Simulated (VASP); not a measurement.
# RuIBr in VASP: notebook

The runs below take RuIBr through single point, with LDA, PBEsol, PBE, r2SCAN.

All numbers are computed with VASP 6.6.1; they aren't measurements. Logs are shortened: lines on timing, memory, paths and dates and some standing lists are left out, and cuts for length are marked.

## 1. The cell of the first run

The cell holds a slab with vacuum, 3 atoms: a = 3.659 Å, b = 3.659 Å, c = 30.965 Å, α = 90.00°, β = 90.00°, γ = 120.00°.

## 2. Single point, LDA

Input file INCAR:

```
SYSTEM = RuIBr
PREC = Accurate ; ENCUT = 520
EDIFF = 1E-6 ; ISMEAR = -1
SIGMA = 0.02 ; LREAL = .FALSE.
LASPH = .TRUE. ; NELM = 80
ALGO = Normal ; ISIF = 2
LWAVE = .FALSE. ; LCHARG = .FALSE.
LDIPOL = .TRUE. ; IDIPOL = 3
DIPOL = 0.5 0.5 0.291 ; GGA = CA
NBANDS = 21
```

Input file KPOINTS:

```
regular mesh
0
G
  12 12 1
  0 0 0
```

Input file POSCAR:

```
RuIBr
1.0
    3.6585065885      0.0000000000      0.0000000000
   -1.8292532943      3.1683596455      0.0000000000
    0.0000000000      0.0000000000     30.9649853632
Ru Br I
1 1 1
Direct
    0.3333333333      0.6666666667      0.2850589275
    0.6666666667      0.3333333333      0.3447210345
    0.6666666667      0.3333333333      0.2421726543
```

Potentials or basis: VASP PAW LDA potentials, release 64 (Ru_pv, Br, I).

On the command line:

```
> cat potpaw_LDA.64/Ru_pv/POTCAR potpaw_LDA.64/Br/POTCAR potpaw_LDA.64/I/POTCAR > POTCAR
> mpirun -np 1 vasp_std > vasp.out
```

OUTCAR:

```text
SYSTEM = RuIBr
   PREC = Accurate
   ENCUT = 520
   EDIFF = 1E-6
   ISMEAR = -1
   LREAL = .FALSE.
   LASPH = .TRUE.
   NELM = 80
   ISIF = 2
   GGA = CA

 ion  position               nearest neighbor table
   1  0.333  0.667  0.285-   3 2.50   3 2.50   3 2.50   2 2.81   2 2.81   2 2.81
   2  0.667  0.333  0.345-   1 2.81   1 2.81   1 2.81   3 3.18
   3  0.667  0.333  0.242-   1 2.50   1 2.50   1 2.50   2 3.18

  LATTYP: Found a hexagonal cell.
 ALAT       =     3.6585065885
 C/A-ratio  =     8.4638320621

  Lattice vectors:

 A1 = (   3.6585065885,   0.0000000000,   0.0000000000)
 A2 = (  -1.8292532943,   3.1683596455,   0.0000000000)
 A3 = (   0.0000000000,   0.0000000000,  30.9649853632)

Analysis of symmetry for initial positions (statically):
=====================================================================
 Subroutine PRICEL returns:
 Original cell was already a primitive cell.

 Routine SETGRP: Setting up the symmetry group for a
 hexagonal supercell.

 Subroutine GETGRP returns: Found  6 space group operations
 (whereof  6 operations were pure point group operations)
 out of a pool of 24 trial point group operations.

The static configuration has the point symmetry C_3v.

Analysis of symmetry for dynamics (positions and initial velocities):
=====================================================================
 Subroutine PRICEL returns:
 Original cell was already a primitive cell.

 Routine SETGRP: Setting up the symmetry group for a
 hexagonal supercell.

 Subroutine GETGRP returns: Found  6 space group operations
 (whereof  6 operations were pure point group operations)
 out of a pool of 24 trial point group operations.

The dynamic configuration has the point symmetry C_3v.

 Subroutine INISYM returns: Found  6 space group operations
 (whereof  6 operations are pure point group operations),
 and found     1 'primitive' translations

----------------------------------------------------------------------------------------

                                     Primitive cell

  volume of cell :     358.9295

  direct lattice vectors                    reciprocal lattice vectors
     3.658506588  0.000000000  0.000000000     0.273335574  0.157810367  0.000000000
    -1.829253294  3.168359645  0.000000000     0.000000000  0.315620735  0.000000000
     0.000000000  0.000000000 30.964985363     0.000000000  0.000000000  0.032294541

  length of vectors
     3.658506588  3.658506588 30.964985363     0.315620735  0.315620735  0.032294541

  position of ions in fractional coordinates (direct lattice)
     0.333333333  0.666666667  0.285058928
     0.666666667  0.333333333  0.344721034
     0.666666667  0.333333333  0.242172654

  ion indices of the primitive-cell ions
   primitive index   ion index
                 1           1
                 2           2
                 3           3

----------------------------------------------------------------------------------------

 KPOINTS: regular mesh

Automatic generation of k-mesh.
 Grid dimensions read from file:
 generate k-points for:   12   12    1

 Generating k-lattice:

  Cartesian coordinates                     Fractional coordinates (reciprocal lattice)
     0.022777965  0.013150864  0.000000000     0.083333333  0.000000000  0.000000000
     0.000000000  0.026301728  0.000000000     0.000000000  0.083333333  0.000000000
     0.000000000  0.000000000  0.032294541     0.000000000  0.000000000  1.000000000

  Length of vectors
     0.026301728  0.026301728  0.032294541

  Shift w.r.t. Gamma in fractional coordinates (k-lattice)
     0.000000000  0.000000000  0.000000000

 Subroutine IBZKPT returns following result:
 ===========================================

 Found     19 irreducible k-points:

 Following reciprocal coordinates:
            Coordinates               Weight
  0.000000  0.000000  0.000000      1.000000
  0.083333  0.000000  0.000000      6.000000
  0.166667  0.000000  0.000000      6.000000
  0.250000  0.000000  0.000000      6.000000
  0.333333  0.000000  0.000000      6.000000
  0.416667  0.000000  0.000000      6.000000
[... 11 lines left out ...]
  0.333333  0.250000  0.000000     12.000000
  0.333333  0.333333  0.000000      2.000000
   k-points           NKPTS =     19   k-points in BZ     NKDIM =     19   number of bands    NBANDS=     21
   number of dos      NEDOS =    301   number of ions     NIONS =      3
   total plane-waves  NPLWV = 188160
   dimension x,y,z NGX =    28 NGY =   28 NGZ =  240
   dimension x,y,z NGXF=    56 NGYF=   56 NGZF=  480
   ions per type =               1   1   1
   NGX,Y,Z   is equivalent  to a cutoff of  12.72, 12.72, 12.89 a.u.
   NGXF,Y,Z  is equivalent  to a cutoff of  25.45, 25.45, 25.77 a.u.
 SYSTEM =  RuIBr
   PREC   = accura    normal or accurate (medium, high low for compatibility)
   ISTART =      0    job   : 0-new  1-cont  2-samecut
   ICHARG =      2    charge: 1-file 2-atom 10-const
   ISPIN  =      1    spin polarized calculation?
   LNONCOLLINEAR =      F non collinear calculations
   LSORBIT =      F    spin-orbit coupling
   LASPH  =      T    aspherical Exc in radial PAW
   ENCUT  =  520.0 eV  38.22 Ry    6.18 a.u.   6.80  6.80 57.57*2*pi/ulx,y,z
   NELM   =     80;   NELMIN=  2; NELMDL= -5     # of ELM steps
   EDIFF  = 0.1E-05   stopping-criterion for ELM
   LREAL  =      F    real-space projection
   EDIFFG = 0.1E-04   stopping-criterion for IOM
   NSW    =      0    number of steps for IOM
   IBRION =     -1    ionic relax: 0-MD 1-quasi-New 2-CG
   NFREE  =      0    steps in history (QN), initial steepest desc. (CG)
   ISIF   =      2    stress and relaxation
   ISYM   =      2    0-nonsym 1-usesym 2-fastsym
   POTIM  = 0.5000    time-step for ionic-motion
   TEBEG  =    0.0;   TEEND  =   0.0 temperature during run
   PSTRESS=    0.0 pullay stress
   NELECT =      28.0000    total number of electrons
   NUPDOWN=      -1.0000    fix difference up-down
   EMIN   =  10.00;   EMAX   =-10.00  energy-range for DOS
   EFERMI =   0.00;   METHOD = LEGACY
   ISMEAR =    -1;   SIGMA  =   0.02  broadening in eV -4-tet -1-fermi 0-gaus
   EFERMI_NEDOS =   21; number of points for ismear=-14 and -15
   IALGO  =     38    algorithm
   IMIX   =      4    mixing-type and parameters
     AMIX     =   0.40;   BMIX     =  1.00
     AMIX_MAG =   1.60;   BMIX_MAG =  1.00
  volume/ion in A,a.u.               =     119.64       807.39
  Fermi-wavevector in a.u.,A,eV,Ry     =   0.699505  1.321874  6.657438  0.489308
  Thomas-Fermi vector in A             =   1.783403
   LORBIT       =      0    0 simple, 1 ext, 2 COOP (PROOUT), +10 PAW based schemes
   GGA     = CA    functional components
   LHFCALC =     F    Hartree Fock is set to
   AEXX    =    0.0000 exact exchange contribution
   IVDW    =     0    specifies the selected vdW correction
   LEPSILON=     F    determine dielectric tensor
   LRPA    =     F    only Hartree local field effects (RPA)
 non-spin polarized calculation
  energy-cutoff  :      520.00
  volume of cell :      358.93
 maximum number of plane-waves:      9705
 NGX is ok and might be reduce to    28
   NGX = 13   NGY = 13   NGZ =115

 number of electron      27.9999998 magnetization

 dipolmoment           0.000000      0.000000      0.144637 electrons x Angstroem

 Free energy of the ion-electron system (eV)
  ---------------------------------------------------
  ext. energy  EPLUGINS =         0.00000000
  ---------------------------------------------------
  free energy    TOTEN  =       -13.67200116 eV

  energy without entropy =      -13.67200105  energy(sigma->0) =      -13.67200111

 E-fermi :  -2.2014     XC(G=0):  -2.4797

 val. band max:       -2.4387315076   @ k =   0.3333   0.3333   0.0000
 cond. band min:      -1.9289035575   @ k =   0.1667   0.1667   0.0000
 fundamental gap:      0.5098279501
 Fermi energy:        -2.2014088114

 k-point     1 :       0.0000    0.0000    0.0000
  band No.  band energies     occupation
      1     -44.8948      2.00000
      2     -44.6249      2.00000
      3     -44.6249      2.00000
      4     -18.3327      2.00000
      5     -17.4234      2.00000
      6      -9.0037      2.00000
[... 13 lines left out ...]
     20       2.2318      0.00000
     21       2.5061      0.00000

 k-point     2 :       0.0833    0.0000    0.0000
  band No.  band energies     occupation
      1     -44.8943      2.00000
      2     -44.6277      2.00000
      3     -44.6256      2.00000
      4     -18.2786      2.00000
      5     -17.3937      2.00000
      6      -8.9341      2.00000
[... 13 lines left out ...]
     20       2.3389      0.00000
     21       2.7908      0.00000

 k-point     3 :       0.1667    0.0000    0.0000
  band No.  band energies     occupation
      1     -44.8928      2.00000
      2     -44.6351      2.00000
      3     -44.6272      2.00000
      4     -18.1264      2.00000
      5     -17.3095      2.00000
      6      -8.7513      2.00000
[... 13 lines left out ...]
     20       2.6613      0.00000
     21       3.2635      0.00000
[... 337 lines left out ...]
 k-point    18 :       0.3333    0.2500    0.0000
  band No.  band energies     occupation
      1     -44.8857      2.00000
      2     -44.6597      2.00000
      3     -44.6444      2.00000
      4     -17.3602      2.00000
      5     -16.8215      2.00000
      6      -9.1531      2.00000
[... 13 lines left out ...]
     20       4.7054      0.00000
     21       5.1316      0.00000

 k-point    19 :       0.3333    0.3333    0.0000
  band No.  band energies     occupation
      1     -44.8854      2.00000
      2     -44.6582      2.00000
      3     -44.6476      2.00000
      4     -17.3302      2.00000
      5     -16.7965      2.00000
      6      -9.0011      2.00000
[... 13 lines left out ...]
     20       4.7432      0.00000
     21       5.2754      0.00000

------------------------ aborting loop because EDIFF is reached ----------------------------------------

 vacuum level on the upper side and lower side of the slab       (xc-potential included)         1.103        -1.117

  FORCE on cell =-STRESS in cart. coord.  units (eV):
  Direction    XX          YY          ZZ          XY          YZ          ZX
  --------------------------------------------------------------------------------------
  -------------------------------------------------------------------------------------
  Total       -0.0087142     -0.0087142      0.0114637      0.0000000      0.0000000      0.0000000
  in kB       -0.0388980     -0.0388980      0.0511711      0.0000000      0.0000000      0.0000000
  external PRESSURE =      -0.0088750 kB  Pullay stress =       0.0000000 kB

 VOLUME and BASIS-vectors are now :
 -----------------------------------------------------------------------------
  energy-cutoff  :      520.00
  volume of cell :      358.93
      direct lattice vectors                 reciprocal lattice vectors
     3.658506588  0.000000000  0.000000000     0.273335574  0.157810367  0.000000000
    -1.829253294  3.168359645  0.000000000     0.000000000  0.315620735  0.000000000
     0.000000000  0.000000000 30.964985363     0.000000000  0.000000000  0.032294541

 POSITION                                       TOTAL-FORCE (eV/Angst)
 -----------------------------------------------------------------------------------
     -0.00000      2.11224      8.82685        -0.000000      0.000000     -0.013968
      1.82925      1.05612     10.67428         0.000000      0.000000      0.011690
      1.82925      1.05612      7.49887         0.000000     -0.000000      0.002278
 -----------------------------------------------------------------------------------
    total drift:                               -0.000000     -0.000000      0.000439

  FREE ENERGIE OF THE ION-ELECTRON SYSTEM (eV)
  ---------------------------------------------------
  free  energy   TOTEN  =       -13.6720011647 eV

  energy  without entropy=      -13.6720010512  energy(sigma->0) =      -13.67200111

 vacuum level on the upper side and lower side of the slab         3.388         1.130
```

Wall time 3.4 min (1 thread of Intel Xeon Platinum 8488C (Sapphire Rapids), shared host); peak memory 0.44 GiB.

What came out:

* Free energy: -13.6720 eV
* Largest force: 0.014 eV/Å
* Band gap on the k mesh: 0.51 eV (least direct gap 0.57 eV)

Forces on the atoms (eV/Å):
```
Ru   0.000  0.000 -0.014
Br   0.000  0.000  0.012
I    0.000  0.000  0.002
```

Levels at points of the mesh, in eV from the valence-band top:
```tsv
k point	band 11	band 12	band 13	band 14	band 15	band 16	band 17	band 18
(0.00, 0.00, 0.00)	-2.72	-1.10	-0.34	-0.34	1.27	1.27	2.69	3.55
(0.50, 0.00, 0.00)	-2.70	-1.89	-0.72	-0.61	0.64	1.15	3.19	4.83
```

Caveat: spin-orbit coupling is left out, which moves the levels of the heavy elements.

## 3. Single point, PBEsol

This run uses another cell than the first one.

Input file INCAR:

```
SYSTEM = RuIBr
ALGO = Normal
DIPOL = 0.5 0.5 0.291
EDIFF = 1E-6
ENCUT = 520
GGA = PS
IDIPOL = 3
ISIF = 2
ISMEAR = -1
LASPH = .True.
LCHARG = .False.
LDIPOL = .True.
LREAL = .False.
LWAVE = .False.
NBANDS = 21
NELM = 80
PREC = Accurate
SIGMA = 0.02
```

Input file KPOINTS:

```
k-points
0
Gamma
  12 12 1
  0 0 0
```

Input file POSCAR:

```
RuIBr
1.0
    3.6924010268      0.0000000000      0.0000000000
   -1.8462005134      3.1977130901      0.0000000000
    0.0000000000      0.0000000000     30.9649853632
Ru Br I
1 1 1
Direct
    0.3333333333      0.6666666667      0.2848799649
    0.6666666667      0.3333333333      0.3451759933
    0.6666666667      0.3333333333      0.2418966582
```

Potentials or basis: VASP PAW PBE potentials, release 64 (Ru_pv, Br, I).

On the command line:

```
> cat potpaw_PBE.64/Ru_pv/POTCAR potpaw_PBE.64/Br/POTCAR potpaw_PBE.64/I/POTCAR > POTCAR
> mpirun -np 1 vasp_std > vasp.out
```

OUTCAR:

```text
SYSTEM = RuIBr
   EDIFF = 1E-6
   ENCUT = 520
   GGA = PS
   ISIF = 2
   ISMEAR = -1
   LASPH = .True.
   LREAL = .False.
   NELM = 80
   PREC = Accurate

 ion  position               nearest neighbor table
   1  0.333  0.667  0.285-   3 2.51   3 2.51   3 2.51   2 2.83   2 2.83   2 2.83
   2  0.667  0.333  0.345-   1 2.83   1 2.83   1 2.83
   3  0.667  0.333  0.242-   1 2.51   1 2.51   1 2.51

  LATTYP: Found a hexagonal cell.
 ALAT       =     3.6924010268
 C/A-ratio  =     8.3861382170

  Lattice vectors:

 A1 = (   3.6924010268,   0.0000000000,   0.0000000000)
 A2 = (  -1.8462005134,   3.1977130901,   0.0000000000)
 A3 = (   0.0000000000,   0.0000000000,  30.9649853632)

Analysis of symmetry for initial positions (statically):
=====================================================================
 Subroutine PRICEL returns:
 Original cell was already a primitive cell.

 Routine SETGRP: Setting up the symmetry group for a
 hexagonal supercell.

 Subroutine GETGRP returns: Found  6 space group operations
 (whereof  6 operations were pure point group operations)
 out of a pool of 24 trial point group operations.

The static configuration has the point symmetry C_3v.

Analysis of symmetry for dynamics (positions and initial velocities):
=====================================================================
 Subroutine PRICEL returns:
 Original cell was already a primitive cell.

 Routine SETGRP: Setting up the symmetry group for a
 hexagonal supercell.

 Subroutine GETGRP returns: Found  6 space group operations
 (whereof  6 operations were pure point group operations)
 out of a pool of 24 trial point group operations.

The dynamic configuration has the point symmetry C_3v.

 Subroutine INISYM returns: Found  6 space group operations
 (whereof  6 operations are pure point group operations),
 and found     1 'primitive' translations

[... 111 lines left out ...]
  volume/ion in A,a.u.               =     121.87       822.42
  Fermi-wavevector in a.u.,A,eV,Ry     =   0.695218  1.313772  6.576080  0.483328
  Thomas-Fermi vector in A             =   1.777929
   LORBIT       =      0    0 simple, 1 ext, 2 COOP (PROOUT), +10 PAW based schemes
   GGA     = PS    functional components
   LHFCALC =     F    Hartree Fock is set to
   AEXX    =    0.0000 exact exchange contribution
   IVDW    =     0    specifies the selected vdW correction
   LEPSILON=     F    determine dielectric tensor
   LRPA    =     F    only Hartree local field effects (RPA)
 non-spin polarized calculation
  energy-cutoff  :      520.00
  volume of cell :      365.61
 maximum number of plane-waves:      9898
 NGX is ok and might be reduce to    28
   NGX = 13   NGY = 13   NGZ =115

 number of electron      27.9999995 magnetization

 dipolmoment           0.000000      0.000000      0.147687 electrons x Angstroem

 Free energy of the ion-electron system (eV)
  ---------------------------------------------------
  ext. energy  EPLUGINS =         0.00000000
  ---------------------------------------------------
  free energy    TOTEN  =       -12.69124366 eV

  energy without entropy =      -12.69124362  energy(sigma->0) =      -12.69124364

 E-fermi :  -2.1320     XC(G=0):  -2.4121

 val. band max:       -2.3905287748   @ k =   0.3333   0.3333   0.0000
 cond. band min:      -1.8336734303   @ k =   0.1667   0.1667   0.0000
 fundamental gap:      0.5568553445
 Fermi energy:        -2.1320399614

 k-point     1 :       0.0000    0.0000    0.0000
  band No.  band energies     occupation
      1     -44.9351      2.00000
      2     -44.6734      2.00000
      3     -44.6734      2.00000
      4     -18.1134      2.00000
      5     -17.2478      2.00000
      6      -8.8002      2.00000
[... 445 lines left out ...]
     20       4.7631      0.00000
     21       5.3168      0.00000

------------------------ aborting loop because EDIFF is reached ----------------------------------------

 vacuum level on the upper side and lower side of the slab       (xc-potential included)         1.106        -1.119

  FORCE on cell =-STRESS in cart. coord.  units (eV):
  Direction    XX          YY          ZZ          XY          YZ          ZX
  --------------------------------------------------------------------------------------
  -------------------------------------------------------------------------------------
  Total       -0.0277049     -0.0277049     -0.0157346      0.0000000      0.0000000     -0.0000000
  in kB       -0.1214080     -0.1214080     -0.0689522      0.0000000      0.0000000     -0.0000000
  external PRESSURE =      -0.1039227 kB  Pullay stress =       0.0000000 kB

 VOLUME and BASIS-vectors are now :
 -----------------------------------------------------------------------------
  energy-cutoff  :      520.00
  volume of cell :      365.61
      direct lattice vectors                 reciprocal lattice vectors
     3.692401027  0.000000000  0.000000000     0.270826487  0.156361745  0.000000000
    -1.846200513  3.197713090  0.000000000     0.000000000  0.312723491  0.000000000
     0.000000000  0.000000000 30.964985363     0.000000000  0.000000000  0.032294541

 POSITION                                       TOTAL-FORCE (eV/Angst)
 -----------------------------------------------------------------------------------
     -0.00000      2.13181      8.82130        -0.000000     -0.000000     -0.009464
      1.84620      1.06590     10.68837         0.000000      0.000000      0.002192
      1.84620      1.06590      7.49033         0.000000      0.000000      0.007273
 -----------------------------------------------------------------------------------
    total drift:                                0.000000     -0.000000      0.000295

  FREE ENERGIE OF THE ION-ELECTRON SYSTEM (eV)
  ---------------------------------------------------
  free  energy   TOTEN  =       -12.6912436625 eV

  energy  without entropy=      -12.6912436194  energy(sigma->0) =      -12.69124364

 vacuum level on the upper side and lower side of the slab         3.306         1.043
```

It took 3.5 min on 1 thread of Intel Xeon Platinum 8488C (Sapphire Rapids), shared host; peak memory 0.55 GiB.

What came out:

```
Free energy            : -12.6912 eV
Largest force          : 0.009 eV/Å
Band gap on the k mesh : 0.56 eV (least direct gap 0.61 eV)
```

Forces on the atoms (eV/Å):
```
Ru   0.000  0.000 -0.009
Br   0.000  0.000  0.002
I    0.000  0.000  0.007
```

Caveat: the PAW data sets were made with another functional, which shifts forces and pressure a little; spin-orbit coupling is left out, which moves the levels of the heavy elements.

(Continued in part 2 of 2.)
